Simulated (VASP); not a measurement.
# V4N in VASP: single point with PBEsol

Aim: the single point of V4N with PBEsol.

All numbers are computed with VASP 6.6.1; they aren't measurements. Logs are shortened: lines on timing, memory, paths and dates and some standing lists are left out, and cuts for length are marked.

### Step 1. The cell of the first run

The cell holds a slab with vacuum, 5 atoms: a = 2.562 Å, b = 2.562 Å, c = 25.277 Å, α = 90.00°, β = 90.00°, γ = 109.47°.

### Step 2. Single point, PBEsol

The input, INCAR:

```
PREC = Accurate
ENCUT = 1000
EDIFF = 1E-6
ISMEAR = 0
SIGMA = 0.1
LREAL = False
LASPH = True
NELM = 120
ALGO = Normal
ISIF = 2
LWAVE = False
LCHARG = True
LDIPOL = True
IDIPOL = 3
DIPOL = 0.5 0.5 0.497
GGA = PS
LELF = True
LVHAR = True
LVACPOTAV = True
NBANDS = 36
GGA_COMPAT = False
NELMDL = -8
```

The input, KPOINTS:

```
Automatic mesh
0
Gamma
  12 12 1
```

The input, POSCAR:

```
V4N
1.0
    2.5624431093      0.0000000000      0.0000000000
   -0.8541477031      2.4158945320      0.0000000000
    0.0000000000      0.0000000000     25.2766781127
V N
4 1
Direct
    0.5000000000      0.5000000000      0.3362783655
    0.0000000000      0.0000000000      0.4190513481
    0.5000000000      0.5000000000      0.5006064371
    0.0000000000      0.0000000000      0.5827374768
    0.0000000000      0.0000000000      0.6482606108
```

Potentials or basis: VASP PAW PBE potentials, release 64 (V_sv, N_h).

Run with:

```bash
$ cat potpaw_PBE.64/V_sv/POTCAR potpaw_PBE.64/N_h/POTCAR > POTCAR
$ mpirun -np 1 vasp_std > vasp.out
```

OUTCAR:

```text
PREC = Accurate
   ENCUT = 1000
   EDIFF = 1E-6
   ISMEAR = 0
   LREAL = False
   LASPH = True
   NELM = 120
   ISIF = 2
   GGA = PS
   NELMDL = -8

 ion  position               nearest neighbor table
   1  0.500  0.500  0.336-   2 2.56   2 2.56
   2  0.000  0.000  0.419-   3 2.54   3 2.54   1 2.56   1 2.56
   3  0.500  0.500  0.501-   2 2.54   2 2.54   4 2.55   4 2.55
   4  0.000  0.000  0.583-   5 1.66   3 2.55   3 2.55
   5  0.000  0.000  0.648-   4 1.66

  LATTYP: Found a base centered orthorhombic cell.
 ALAT       =     2.9588544379
 B/A-ratio  =     1.4142135624
 C/A-ratio  =     8.5427244372

  Lattice vectors:

 A1 = (   2.5624431093,   0.0000000000,   0.0000000000)
 A2 = (  -0.8541477031,   2.4158945320,   0.0000000000)
 A3 = (   0.0000000000,   0.0000000000,  25.2766781127)

Analysis of symmetry for initial positions (statically):
=====================================================================
 Subroutine PRICEL returns:
 Original cell was already a primitive cell.

 Routine SETGRP: Setting up the symmetry group for a
 base centered orthorhombic supercell.

 Subroutine GETGRP returns: Found  4 space group operations
 (whereof  4 operations were pure point group operations)
 out of a pool of  8 trial point group operations.

The static configuration has the point symmetry C_2v.

Analysis of symmetry for dynamics (positions and initial velocities):
=====================================================================
 Subroutine PRICEL returns:
 Original cell was already a primitive cell.

 Routine SETGRP: Setting up the symmetry group for a
 base centered orthorhombic supercell.

 Subroutine GETGRP returns: Found  4 space group operations
 (whereof  4 operations were pure point group operations)
 out of a pool of  8 trial point group operations.

The dynamic configuration has the point symmetry C_2v.

 Subroutine INISYM returns: Found  4 space group operations
 (whereof  4 operations are pure point group operations),
 and found     1 'primitive' translations

----------------------------------------------------------------------------------------

                                     Primitive cell

  volume of cell :     156.4776

  direct lattice vectors                    reciprocal lattice vectors
     2.562443109  0.000000000  0.000000000     0.390252567  0.137975118  0.000000000
    -0.854147703  2.415894532  0.000000000     0.000000000  0.413925354  0.000000000
     0.000000000  0.000000000 25.276678113     0.000000000  0.000000000  0.039562161

  length of vectors
     2.562443109  2.562443109 25.276678113     0.413925354  0.413925354  0.039562161

  position of ions in fractional coordinates (direct lattice)
     0.500000000  0.500000000  0.336278366
     0.000000000  0.000000000  0.419051348
     0.500000000  0.500000000  0.500606437
     0.000000000  0.000000000  0.582737477
     0.000000000  0.000000000  0.648260611

  ion indices of the primitive-cell ions
   primitive index   ion index
                 1           1
                 2           2
                 3           3
                 4           4
                 5           5

----------------------------------------------------------------------------------------

 KPOINTS: Automatic mesh

Automatic generation of k-mesh.
 Grid dimensions read from file:
 generate k-points for:   12   12    1

 Generating k-lattice:

  Cartesian coordinates                     Fractional coordinates (reciprocal lattice)
     0.032521047  0.011497927  0.000000000     0.083333333  0.000000000  0.000000000
     0.000000000  0.034493780  0.000000000     0.000000000  0.083333333  0.000000000
     0.000000000  0.000000000  0.039562161     0.000000000  0.000000000  1.000000000

  Length of vectors
     0.034493780  0.034493780  0.039562161

  Shift w.r.t. Gamma in fractional coordinates (k-lattice)
     0.000000000  0.000000000  0.000000000

 Subroutine IBZKPT returns following result:
 ===========================================

 Found     43 irreducible k-points:

 Following reciprocal coordinates:
            Coordinates               Weight
  0.000000  0.000000  0.000000      1.000000
  0.083333  0.000000  0.000000      4.000000
  0.166667  0.000000  0.000000      4.000000
  0.250000  0.000000  0.000000      4.000000
  0.333333  0.000000  0.000000      4.000000
  0.416667 -0.000000  0.000000      4.000000
[... 16 lines left out ...]
  0.500000  0.166667  0.000000      4.000000
 -0.416667  0.166667  0.000000      4.000000
 [... further k-points ...]
   k-points           NKPTS =     43   k-points in BZ     NKDIM =     43   number of bands    NBANDS=     36
   number of dos      NEDOS =    301   number of ions     NIONS =      5
   total plane-waves  NPLWV = 211680
   dimension x,y,z NGX =    28 NGY =   28 NGZ =  270
   dimension x,y,z NGXF=    56 NGYF=   56 NGZF=  540
   ions per type =               4   1
   NGX,Y,Z   is equivalent  to a cutoff of  18.17, 18.17, 17.76 a.u.
   NGXF,Y,Z  is equivalent  to a cutoff of  36.33, 36.33, 35.52 a.u.
 SYSTEM =  unknown system
   PREC   = accura    normal or accurate (medium, high low for compatibility)
   ISTART =      0    job   : 0-new  1-cont  2-samecut
   ICHARG =      2    charge: 1-file 2-atom 10-const
   ISPIN  =      1    spin polarized calculation?
   LNONCOLLINEAR =      F non collinear calculations
   LSORBIT =      F    spin-orbit coupling
   LASPH  =      T    aspherical Exc in radial PAW
   ENCUT  = 1000.0 eV  73.50 Ry    8.57 a.u.   6.61  6.61 65.17*2*pi/ulx,y,z
   NELM   =    120;   NELMIN=  2; NELMDL= -8     # of ELM steps
   EDIFF  = 0.1E-05   stopping-criterion for ELM
   LREAL  =      F    real-space projection
[... 7 lines left out ...]
   TEBEG  =    0.0;   TEEND  =   0.0 temperature during run
   PSTRESS=    0.0 pullay stress
   NELECT =      57.0000    total number of electrons
   NUPDOWN=      -1.0000    fix difference up-down
   EMIN   =  10.00;   EMAX   =-10.00  energy-range for DOS
   EFERMI =   0.00;   METHOD = LEGACY
   ISMEAR =     0;   SIGMA  =   0.10  broadening in eV -4-tet -1-fermi 0-gaus
   EFERMI_NEDOS =   21; number of points for ismear=-14 and -15
   IALGO  =     38    algorithm
   IMIX   =      4    mixing-type and parameters
     AMIX     =   0.40;   BMIX     =  1.00
     AMIX_MAG =   1.60;   BMIX_MAG =  1.00
  volume/ion in A,a.u.               =      31.30       211.19
  Fermi-wavevector in a.u.,A,eV,Ry     =   1.169183  2.209435 18.599004  1.366988
  Thomas-Fermi vector in A             =   2.305659
   LORBIT       =      0    0 simple, 1 ext, 2 COOP (PROOUT), +10 PAW based schemes
   GGA     = PS    functional components
   LHFCALC =     F    Hartree Fock is set to
   AEXX    =    0.0000 exact exchange contribution
   IVDW    =     0    specifies the selected vdW correction
   LEPSILON=     F    determine dielectric tensor
   LRPA    =     F    only Hartree local field effects (RPA)
 non-spin polarized calculation
 Gauss-broadening in eV      SIGMA  =   0.10
  energy-cutoff  :     1000.00
  volume of cell :      156.48
 maximum number of plane-waves:     11339
   NGX = 13   NGY = 13   NGZ =131

 dipolmoment           0.000000      0.000000     -0.007062 electrons x Angstroem

 number of electron      57.0000000 magnetization

 dipolmoment           0.000000      0.000000      0.103371 electrons x Angstroem

 Free energy of the ion-electron system (eV)
  ---------------------------------------------------
  ext. energy  EPLUGINS =         0.00000000
  ---------------------------------------------------
  free energy    TOTEN  =       -43.27908897 eV

  energy without entropy =      -43.24591675  energy(sigma->0) =      -43.26250286

 E-fermi :  -0.4016     XC(G=0):  -5.7347

 val. band max:       -0.4143235235   @ k =  -0.3333   0.0833   0.0000
 cond. band min:      -0.3986168075   @ k =   0.5000   0.1667   0.0000
 fundamental gap:      0.0157067160
 Fermi energy:        -0.4015744063

 k-point     1 :       0.0000    0.0000    0.0000
  band No.  band energies     occupation
      1     -63.9989      2.00000
      2     -63.8838      2.00000
      3     -63.7242      2.00000
      4     -63.5436      2.00000
      5     -38.2541      2.00000
      6     -38.0282      2.00000
[... 28 lines left out ...]
     35       1.6278      0.00000
     36       1.8336      0.00000

 k-point     2 :       0.0833    0.0000    0.0000
  band No.  band energies     occupation
      1     -63.9900      2.00000
      2     -63.8742      2.00000
      3     -63.7183      2.00000
      4     -63.5366      2.00000
      5     -38.2365      2.00000
      6     -38.0261      2.00000
[... 28 lines left out ...]
     35       1.6926      0.00000
     36       1.7954      0.00000

 k-point     3 :       0.1667    0.0000    0.0000
  band No.  band energies     occupation
      1     -63.9656      2.00000
      2     -63.8476      2.00000
      3     -63.7027      2.00000
      4     -63.5175      2.00000
      5     -38.1886      2.00000
      6     -38.0265      2.00000
[... 28 lines left out ...]
     35       1.6297      0.00000
     36       1.7953      0.00000

 k-point     4 :       0.2500    0.0000    0.0000
  band No.  band energies     occupation
      1     -63.9321      2.00000
      2     -63.8099      2.00000
      3     -63.6825      2.00000
      4     -63.4913      2.00000
      5     -38.1340      2.00000
      6     -38.0506      2.00000
[... 28 lines left out ...]
     35       1.7394      0.00000
     36       1.8272      0.00000

 k-point     5 :       0.3333    0.0000    0.0000
  band No.  band energies     occupation
      1     -63.8985      2.00000
      2     -63.7698      2.00000
      3     -63.6641      2.00000
      4     -63.4648      2.00000
      5     -38.1744      2.00000
      6     -38.1200      2.00000
[... 655 lines left out ...]
 k-point    22 :       0.4167    0.1667    0.0000
  band No.  band energies     occupation
      1     -63.8483      2.00000
      2     -63.7097      2.00000
      3     -63.6320      2.00000
      4     -63.4211      2.00000
      5     -38.2477      2.00000
      6     -38.1617      2.00000
[... 28 lines left out ...]
     35       2.0819      0.00000
     36       2.2818      0.00000

 k-point    23 :       0.5000    0.1667    0.0000
  band No.  band energies     occupation
      1     -63.8468      2.00000
      2     -63.7131      2.00000
      3     -63.6220      2.00000
      4     -63.4165      2.00000
      5     -38.2590      2.00000
      6     -38.1837      2.00000
[... 28 lines left out ...]
     35       1.9986      0.00000
     36       2.3091      0.00000

 k-point    24 :      -0.4167    0.1667    0.0000
  band No.  band energies     occupation
      1     -63.8614      2.00000
      2     -63.7343      2.00000
      3     -63.6234      2.00000
      4     -63.4256      2.00000
      5     -38.1946      2.00000
      6     -38.1293      2.00000
[... 28 lines left out ...]
     35       1.8618      0.00000
     36       2.4156      0.00000

 [... further k-points ...]
[... 5 lines left out ...]
  --------------------------------------------------------------------------------------
  -------------------------------------------------------------------------------------
  Total        0.6417771      0.5487789     -0.4039348     -0.1315193      0.0000000      0.0000000
  in kB        6.5711680      5.6189581     -4.1358963     -1.3466282      0.0000000      0.0000000
  external PRESSURE =       2.6847433 kB  Pullay stress =       0.0000000 kB

 VOLUME and BASIS-vectors are now :
 -----------------------------------------------------------------------------
  energy-cutoff  :     1000.00
  volume of cell :      156.48
      direct lattice vectors                 reciprocal lattice vectors
     2.562443109  0.000000000  0.000000000     0.390252567  0.137975118  0.000000000
    -0.854147703  2.415894532  0.000000000     0.000000000  0.413925354  0.000000000
     0.000000000  0.000000000 25.276678113     0.000000000  0.000000000  0.039562161

 POSITION                                       TOTAL-FORCE (eV/Angst)
 -----------------------------------------------------------------------------------
      0.85415      1.20795      8.50000        -0.000000      0.000000      0.322098
      0.00000      0.00000     10.59223        -0.000000      0.000000     -0.330599
      0.85415      1.20795     12.65367        -0.000000      0.000000      0.008846
      0.00000      0.00000     14.72967        -0.000000      0.000000     -0.155138
      0.00000      0.00000     16.38587         0.000000      0.000000      0.154794
 -----------------------------------------------------------------------------------
    total drift:                                0.000000      0.000000      0.000230

  FREE ENERGIE OF THE ION-ELECTRON SYSTEM (eV)
  ---------------------------------------------------
  free  energy   TOTEN  =       -43.2790889727 eV

  energy  without entropy=      -43.2459167550  energy(sigma->0) =      -43.26250286

 vacuum level on the upper side and lower side of the slab         7.566         4.546
```

Run time: 31 min. Hardware: 1 thread of Intel Xeon Platinum 8259CL at 2.50GHz (Skylake/Cascade Lake), shared host; peak memory 0.83 GiB.

What came out:

| Item | Value |
| --- | --- |
| Free energy | -43.2791 eV |
| Largest force | 0.331 eV/Å |
| Band gap on the k mesh | zero (an odd number of electrons rules out a gap without spin polarisation) |

Forces in eV/Å, atoms in the order of the input:
```
V    0.000  0.000  0.322
V    0.000  0.000 -0.331
V    0.000  0.000  0.009
V    0.000  0.000 -0.155
N    0.000  0.000  0.155
```

Levels at points of the mesh, in eV from the Fermi level:
```tsv
k point	band 24	band 25	band 26	band 27	band 28	band 29	band 30	band 31	band 32	band 33
(0.00, 0.00, 0.00)	-0.78	-0.36	-0.24	-0.03	0.21	0.28	0.55	0.72	0.83	1.51
(0.50, 0.00, 0.00)	-1.25	-1.19	-0.77	-0.70	0.29	0.45	0.70	1.75	2.20	2.34
(0.50, 0.50, 0.00)	-1.78	-1.78	-0.83	-0.74	-0.20	0.60	1.73	1.88	2.11	2.39
```

Caveat: the PAW data sets were made with another functional, which shifts forces and pressure a little; the run has no spin polarisation. With open d or f shells a metallic result of PBEsol can be an artefact of self-interaction; +U or a hybrid may open a gap.
